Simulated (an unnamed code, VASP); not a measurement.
# One calculation of Rb4O, two programs

The input INCAR:

```
ALGO = Normal
EDIFF = 1E-7
ENCUT = 520
GGA = PE
ISIF = 2
ISMEAR = 0
ISPIN = 2
LASPH = True
LCHARG = True
LELF = True
LORBIT = 11
LREAL = False
LVHAR = True
LWAVE = False
MAGMOM = 0 0 0 0 1
NBANDS = 33
NELM = 150
PREC = Accurate
SIGMA = 0.1
```

The input KPOINTS:

```
k-points
0
Gamma
  4 4 4
```

The input POSCAR:

```
Rb4O
1.0
   -3.5673991500      3.5673991500      3.5673991500
    3.5673991500     -3.5673991500      3.5673991500
    3.5673991500      3.5673991500     -3.5673991500
Rb O
4 1
Direct
    0.0000000000      0.0000000000      0.5000000000
    0.5000000000      0.0000000000      0.0000000000
    0.0000000000      0.5000000000      0.0000000000
    0.5000000000      0.5000000000      0.5000000000
    0.0000000000      0.0000000000      0.0000000000
```

Input for the unnamed code:

```yaml
crystal:
  lattice:
    - [-3.56739915, 3.56739915, 3.56739915]
    - [3.56739915, -3.56739915, 3.56739915]
    - [3.56739915, 3.56739915, -3.56739915]
  atoms:
    - { symbol: Rb, position: [0.0, 0.0, 0.5] }
    - { symbol: Rb, position: [0.5, 0.0, 0.0] }
    - { symbol: Rb, position: [0.0, 0.5, 0.0] }
    - { symbol: Rb, position: [0.5, 0.5, 0.5] }
    - { symbol: O, position: [0.0, 0.0, 0.0], spin: 1.0 }
basis:
  ecutwfc: 420
kpoints:
  mp_grid: { grid: [4, 4, 4] }
hamiltonian:
  xc: pbe
scf:
  occupations: { method: gaussian, width: 0.1 }
  lower_state_search: "off"
output:
  forces: true
  stress: true
  eigenvalues: true
  populations: true
magnetization:
  spin_polarized: true
```

Change from the starting cell: species swapped into the Hg4Pt type (Im-3m, No. 229).

Alike in both runs: task single point; functional PBE; k mesh 4 × 4 × 4; occupations gaussian, width 0.1 eV; collinear spin.

|  | VASP | unnamed code |
| --- | --- | --- |
| version | VASP 6.6.1 | unnamed code |
| potentials or method | VASP PAW PBE potentials, release 64 (Rb_sv, O) | scalar-relativistic, plane waves, PAW |
| plane-wave cutoff (eV) | 520 | 420 |
| valence electrons in the cell | 42 | 42 |

```csv
,VASP,unnamed code,unnamed code less VASP
gap on the k mesh at the Fermi level (eV),none,none,-
pressure (GPa),2.2,2.2,-0.03
net moment per atom (μB),0.00,0.00,0.000
```

A gap of «none» marks a metal or a gap that the smearing closes. With one functional, cell and mesh, what is left measures potentials, basis and numerics. The unnamed code's warnings: seeded moment not kept.

How long it took:

|  | unnamed code | VASP |
| --- | --- | --- |
| wall time | 18 s | not given |
| run on | 1 thread | 1 core |
| processor | Arm Neoverse N1 | Intel Xeon 6975P-C (Granite Rapids) |
| launch command | `dft run input.yaml --threads 1 --pin off --max-ram 2560MiB --backend cpu --events-out ev --progress --plain --runs-dir out` | `mpirun -np 1 vasp_std > vasp.out` |

Each time is that of a single run on a shared host, so it is rough. A run may also have computed things that aren't shown. The unnamed code was a development build. These times show the scale of the cost.
